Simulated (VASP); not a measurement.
Set up this calculation in VASP 6.6.1, as the native input.

```yaml
Task: relaxation of shape and atoms at fixed volume
Functional: PBE
Potentials_or_basis: VASP PAW PBE potentials, release 64 (Co_sv, O)
Cutoff: 700 eV
k_mesh: 12 × 12 × 12
Occupations: gaussian, width 0.02 eV
Spin: collinear spin, ferromagnetic start
Starting_moments: "[2.88, 0.24] μB"
Hubbard_terms: Co d U = 3.32 eV
Dipole_correction: no
Further_INCAR_settings: ALGO = Normal; EDIFF = 1e-07; IBRION = 2; EDIFFG = -0.01; NSW = 50; ISIF = 4
```

The structure of CoO lies in POSCAR:

```
CoO
1.0
    1.5212240641      0.8782791229      2.4485183736
   -1.5212240641      0.8782791229      2.4485183736
    0.0000000000     -1.7565582458      2.4485183736
Co O
1 1
Direct
    0.0000000000      0.0000000000      0.0000000000
    0.5000000000      0.5000000000      0.5000000000
```

These files were run (other wordings do the same):

INCAR

```
ALGO     = Normal         # electronic algorithm
EDIFF    = 1E-7           # SCF threshold, eV
EDIFFG   = -0.01          # ionic threshold
ENCUT    = 700            # plane-wave cutoff, eV
GGA      = PE             # functional
GGA_COMPAT= False        
IBRION   = 2              # ionic algorithm
ISIF     = 4              # what is computed and relaxed
ISMEAR   = 0              # smearing method
ISPIN    = 2              # spin polarisation
LASPH    = True           # aspherical terms in the spheres
LCHARG   = False          # write CHGCAR
LDAU     = True           # DFT+U
LDAUJ    = 0 0          
LDAUL    = 2 -1           # shell
LDAUPRINT= 1            
LDAUTYPE = 2            
LDAUU    = 3.32 0         # U, eV
LMAXMIX  = 4              # l up to which the mixer works
LORBIT   = 11             # projections on sites
LREAL    = False          # projectors in reciprocal space
LWAVE    = False          # write WAVECAR
MAGMOM   = 2.88 0.24      # initial moments
NELM     = 200            # most SCF steps
NELMIN   = 4            
NSW      = 50             # ionic steps
PREC     = Accurate       # precision mode
SIGMA    = 0.02           # smearing width, eV
```

KPOINTS

```
k-points
0
Gamma
  12 12 12
```

Potentials or basis: VASP PAW PBE potentials, release 64 (Co_sv, O).

Launch:

```bash
$ cat potpaw_PBE.64/Co_sv/POTCAR potpaw_PBE.64/O/POTCAR > POTCAR
$ mpirun -np 1 vasp_std > vasp.out
```

It gave:

The energy gained by relaxing is 0.1 meV/atom, the ionic steps are 3 and the pressure after relaxing is -1.7 GPa. The band gap on the k mesh is zero (filled and empty bands overlap) and the net moment is 3.00 μB per cell. The site moments are Co +2.68; O +0.25 μB and the valence electrons inside the program's atomic spheres are Co 14.88; O 5.00.

Caveat: a cell with one magnetic atom can't hold antiferromagnetic order, which such compounds often take.

Run time: 5 min on 1 thread of Intel(R) Xeon(R) 6975P-C (Granite Rapids), on a shared host, peak memory 0.29 GiB.
